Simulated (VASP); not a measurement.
# Rh (Im-3m) in VASP: further runs, part 3 of 3

VASP 6.6.1. The steps go on from the part before.

### Step 6. Single point, LDA

This run uses another cell than the first one, of 14.47 Å³/atom, 1.053 times its volume.

The input, INCAR:

```
PREC = Accurate ; ENCUT = 520
EDIFF = 1E-7 ; ISMEAR = -1
SIGMA = 0.05 ; LREAL = False
LASPH = True ; NELM = 80
ALGO = Normal ; ISIF = 2
LWAVE = False ; LCHARG = False
NBANDS = 14
```

The input, KPOINTS:

```
regular mesh
0
Gamma
  16 16 16
```

The input, POSCAR:

```
Rh
1.0
   -1.5352276116      1.5352276116      1.5352276116
    1.5352276116     -1.5352276116      1.5352276116
    1.5352276116      1.5352276116     -1.5352276116
Rh
1
Direct
    0.0000000000      0.0000000000      0.0000000000
```

Potentials or basis: VASP PAW LDA potentials, release 64 (Rh_pv).

On the command line:

```sh
> cat potpaw_LDA.64/Rh_pv/POTCAR > POTCAR
> mpirun -np 1 vasp_std > vasp.out
```

OUTCAR:

```text
PREC = Accurate
   ENCUT = 520
   EDIFF = 1E-7
   ISMEAR = -1
   LREAL = False
   LASPH = True
   NELM = 80
   ISIF = 2

 ion  position               nearest neighbor table
   1  0.000  0.000  0.000-

  LATTYP: Found a body centered cubic cell.
 ALAT       =     3.0704552232

  Lattice vectors:

 A1 = (  -1.5352276116,   1.5352276116,   1.5352276116)
 A2 = (   1.5352276116,  -1.5352276116,   1.5352276116)
 A3 = (   1.5352276116,   1.5352276116,  -1.5352276116)

Analysis of symmetry for initial positions (statically):
=====================================================================
 Subroutine PRICEL returns:
 Original cell was already a primitive cell.

 Routine SETGRP: Setting up the symmetry group for a
 body centered cubic supercell.

 Subroutine GETGRP returns: Found 48 space group operations
 (whereof 48 operations were pure point group operations)
 out of a pool of 48 trial point group operations.

The static configuration has the point symmetry O_h .

Analysis of symmetry for dynamics (positions and initial velocities):
=====================================================================
 Subroutine PRICEL returns:
 Original cell was already a primitive cell.

 Routine SETGRP: Setting up the symmetry group for a
 body centered cubic supercell.

 Subroutine GETGRP returns: Found 48 space group operations
 (whereof 48 operations were pure point group operations)
 out of a pool of 48 trial point group operations.

The dynamic configuration has the point symmetry O_h .

 Subroutine INISYM returns: Found 48 space group operations
 (whereof 48 operations are pure point group operations),
 and found     1 'primitive' translations

----------------------------------------------------------------------------------------

                                     Primitive cell

  volume of cell :      14.4737

  direct lattice vectors                    reciprocal lattice vectors
    -1.535227612  1.535227612  1.535227612     0.000000000  0.325684606  0.325684606
     1.535227612 -1.535227612  1.535227612     0.325684606  0.000000000  0.325684606
     1.535227612  1.535227612 -1.535227612     0.325684606  0.325684606  0.000000000

  length of vectors
     2.659092224  2.659092224  2.659092224     0.460587587  0.460587587  0.460587587

  position of ions in fractional coordinates (direct lattice)
     0.000000000  0.000000000  0.000000000

  ion indices of the primitive-cell ions
   primitive index   ion index
                 1           1

----------------------------------------------------------------------------------------

 KPOINTS: regular mesh

Automatic generation of k-mesh.
 Grid dimensions read from file:
 generate k-points for:   16   16   16

 Generating k-lattice:

  Cartesian coordinates                     Fractional coordinates (reciprocal lattice)
     0.000000000  0.020355288  0.020355288     0.062500000  0.000000000  0.000000000
     0.020355288  0.000000000  0.020355288     0.000000000  0.062500000  0.000000000
     0.020355288  0.020355288  0.000000000     0.000000000  0.000000000  0.062500000

  Length of vectors
     0.028786724  0.028786724  0.028786724

  Shift w.r.t. Gamma in fractional coordinates (k-lattice)
     0.000000000  0.000000000  0.000000000

 Subroutine IBZKPT returns following result:
 ===========================================

 Found    145 irreducible k-points:

 Following reciprocal coordinates:
            Coordinates               Weight
  0.000000  0.000000  0.000000      1.000000
  0.062500  0.000000  0.000000     12.000000
  0.125000  0.000000  0.000000     12.000000
  0.187500  0.000000  0.000000     12.000000
  0.250000  0.000000  0.000000     12.000000
  0.312500  0.000000  0.000000     12.000000
[... 16 lines left out ...]
  0.187500  0.187500  0.000000     24.000000
  0.250000  0.187500 -0.000000     48.000000
 [... further k-points ...]
   k-points           NKPTS =    145   k-points in BZ     NKDIM =    145   number of bands    NBANDS=     14
   number of dos      NEDOS =    301   number of ions     NIONS =      1
   total plane-waves  NPLWV =   8000
   dimension x,y,z NGX =    20 NGY =   20 NGZ =   20
   dimension x,y,z NGXF=    40 NGYF=   40 NGZF=   40
   ions per type =               1
   NGX,Y,Z   is equivalent  to a cutoff of  12.50, 12.50, 12.50 a.u.
   NGXF,Y,Z  is equivalent  to a cutoff of  25.01, 25.01, 25.01 a.u.
 SYSTEM =  unknown system
   PREC   = accura    normal or accurate (medium, high low for compatibility)
   ISTART =      0    job   : 0-new  1-cont  2-samecut
   ICHARG =      2    charge: 1-file 2-atom 10-const
   ISPIN  =      1    spin polarized calculation?
   LNONCOLLINEAR =      F non collinear calculations
   LSORBIT =      F    spin-orbit coupling
   LASPH  =      T    aspherical Exc in radial PAW
   ENCUT  =  520.0 eV  38.22 Ry    6.18 a.u.   4.94  4.94  4.94*2*pi/ulx,y,z
   NELM   =     80;   NELMIN=  2; NELMDL= -5     # of ELM steps
   EDIFF  = 0.1E-06   stopping-criterion for ELM
   LREAL  =      F    real-space projection
   EDIFFG = 0.1E-05   stopping-criterion for IOM
   NSW    =      0    number of steps for IOM
   IBRION =     -1    ionic relax: 0-MD 1-quasi-New 2-CG
   NFREE  =      0    steps in history (QN), initial steepest desc. (CG)
   ISIF   =      2    stress and relaxation
   ISYM   =      2    0-nonsym 1-usesym 2-fastsym
   POTIM  = 0.5000    time-step for ionic-motion
   TEBEG  =    0.0;   TEEND  =   0.0 temperature during run
   PSTRESS=    0.0 pullay stress
   NELECT =      15.0000    total number of electrons
   NUPDOWN=      -1.0000    fix difference up-down
   EMIN   =  10.00;   EMAX   =-10.00  energy-range for DOS
   EFERMI =   0.00;   METHOD = LEGACY
   ISMEAR =    -1;   SIGMA  =   0.05  broadening in eV -4-tet -1-fermi 0-gaus
   EFERMI_NEDOS =   21; number of points for ismear=-14 and -15
   IALGO  =     38    algorithm
   IMIX   =      4    mixing-type and parameters
     AMIX     =   0.40;   BMIX     =  1.00
     AMIX_MAG =   1.60;   BMIX_MAG =  1.00
  volume/ion in A,a.u.               =      14.47        97.67
  Fermi-wavevector in a.u.,A,eV,Ry     =   1.656707  3.130723 37.343631  2.744679
  Thomas-Fermi vector in A             =   2.744586
   LORBIT       =      0    0 simple, 1 ext, 2 COOP (PROOUT), +10 PAW based schemes
   GGA     = CA    functional components
   LHFCALC =     F    Hartree Fock is set to
   AEXX    =    0.0000 exact exchange contribution
   IVDW    =     0    specifies the selected vdW correction
   LEPSILON=     F    determine dielectric tensor
   LRPA    =     F    only Hartree local field effects (RPA)
 non-spin polarized calculation
  energy-cutoff  :      520.00
  volume of cell :       14.47
 maximum number of plane-waves:       402
   NGX =  9   NGY =  9   NGZ =  9

 number of electron      15.0000005 magnetization

 Free energy of the ion-electron system (eV)
  ---------------------------------------------------
  ext. energy  EPLUGINS =         0.00000000
  ---------------------------------------------------
  free energy    TOTEN  =        -8.24943786 eV

  energy without entropy =       -8.22543082  energy(sigma->0) =       -8.23743434

 E-fermi :  10.6114     XC(G=0): -14.0140

 val. band max:       10.6102238126   @ k =   0.2500   0.2500   0.0625
 cond. band min:      10.6201478550   @ k =  -0.4375   0.5000   0.3125
 fundamental gap:      0.0099240424
 Fermi energy:        10.6114402297

 k-point     1 :       0.0000    0.0000    0.0000
  band No.  band energies     occupation
      1     -35.1466      2.00000
      2     -35.1466      2.00000
      3     -35.1466      2.00000
      4       3.1299      2.00000
      5       7.8368      2.00000
      6       7.8368      2.00000
      7       7.8368      2.00000
      8      10.2075      1.99938
      9      10.2075      1.99938
     10      28.9935      0.00000
     11      28.9935      0.00000
     12      28.9935      0.00000
     13      31.5501      0.00000
     14      38.6880      0.00000
[... 375 lines left out ...]
 k-point    24 :       0.2500    0.1875   -0.0000
  band No.  band energies     occupation
      1     -35.6465      2.00000
      2     -35.3555      2.00000
      3     -35.2001      2.00000
      4       5.9334      2.00000
      5       6.8728      2.00000
      6       7.8811      2.00000
      7       9.7843      2.00000
      8      10.6404      0.71786
      9      12.8544      0.00000
     10      23.3718      0.00000
     11      24.9131      0.00000
     12      28.8733      0.00000
     13      31.5528      0.00000
     14      32.7787      0.00000

 [... further k-points ...]

------------------------ aborting loop because EDIFF is reached ----------------------------------------

  FORCE on cell =-STRESS in cart. coord.  units (eV):
  Direction    XX          YY          ZZ          XY          YZ          ZX
  --------------------------------------------------------------------------------------
  -------------------------------------------------------------------------------------
  Total       -1.3406001     -1.3406001     -1.3406001     -0.0000000     -0.0000000      0.0000000
  in kB     -148.3991826   -148.3991826   -148.3991826     -0.0000000     -0.0000000      0.0000000
  external PRESSURE =    -148.3991826 kB  Pullay stress =       0.0000000 kB

 VOLUME and BASIS-vectors are now :
 -----------------------------------------------------------------------------
  energy-cutoff  :      520.00
  volume of cell :       14.47
      direct lattice vectors                 reciprocal lattice vectors
    -1.535227612  1.535227612  1.535227612     0.000000000  0.325684606  0.325684606
     1.535227612 -1.535227612  1.535227612     0.325684606  0.000000000  0.325684606
     1.535227612  1.535227612 -1.535227612     0.325684606  0.325684606  0.000000000

 POSITION                                       TOTAL-FORCE (eV/Angst)
 -----------------------------------------------------------------------------------
      0.00000      0.00000      0.00000        -0.000000      0.000000     -0.000000
 -----------------------------------------------------------------------------------
    total drift:                                0.000000     -0.000000      0.000000

  FREE ENERGIE OF THE ION-ELECTRON SYSTEM (eV)
  ---------------------------------------------------
  free  energy   TOTEN  =        -8.2494378614 eV

  energy  without entropy=       -8.2254308173  energy(sigma->0) =       -8.23743434
```

stdout:

```text
POSCAR found type information on POSCAR Rh
 POSCAR found :  1 types and       1 ions
 scaLAPACK will be used
 LDA part: xc-table for (Slater(with rela. corr.)+CA(PZ))
 , standard interpolation
 POSCAR, INCAR and KPOINTS ok, starting setup
 FFT: planning ... GRIDC
 FFT: planning ... GRID_SOFT
 FFT: planning ... GRID
 WAVECAR not read
 entering main loop
```

Run time: 7.9 s. Hardware: 1 thread of Intel Xeon 6975P-C (Granite Rapids), shared host; peak memory 0.13 GiB.

What came out:

```yaml
Free_energy: -8.2494 eV
Pressure: -14.8 GPa
```

### Step 7. Summary

```tsv
level	potentials or basis	cell	gap on the mesh (eV)	pressure (GPa)
PBE	VASP PAW PBE potentials, release 64 (Rh_pv)	a = 2.614 Å, angles 109.5°, 1 atom	none	13.7
PBE	VASP PAW PBE potentials, release 64 (Rh_pv)	a = 2.637 Å, angles 109.5°, 1 atom	none	6.4
PBE	VASP PAW PBE potentials, release 64 (Rh_pv)	a = 2.681 Å, angles 109.5°, 1 atom	none	-5.4
PBE	VASP PAW PBE potentials, release 64 (Rh_pv)	a = 2.703 Å, angles 109.5°, 1 atom	none	-10.0
LDA	VASP PAW LDA potentials, release 64 (Rh_pv)	a = 2.659 Å, angles 109.5°, 1 atom	none	-14.8
```

Alike in all rows: task single point; no spin polarisation; k mesh 16 × 16 × 16; cutoff (eV) 520; smearing fermi-dirac 0.05 eV.

Total energies depend on the potentials used, so only differences within one code and one set of settings carry meaning.
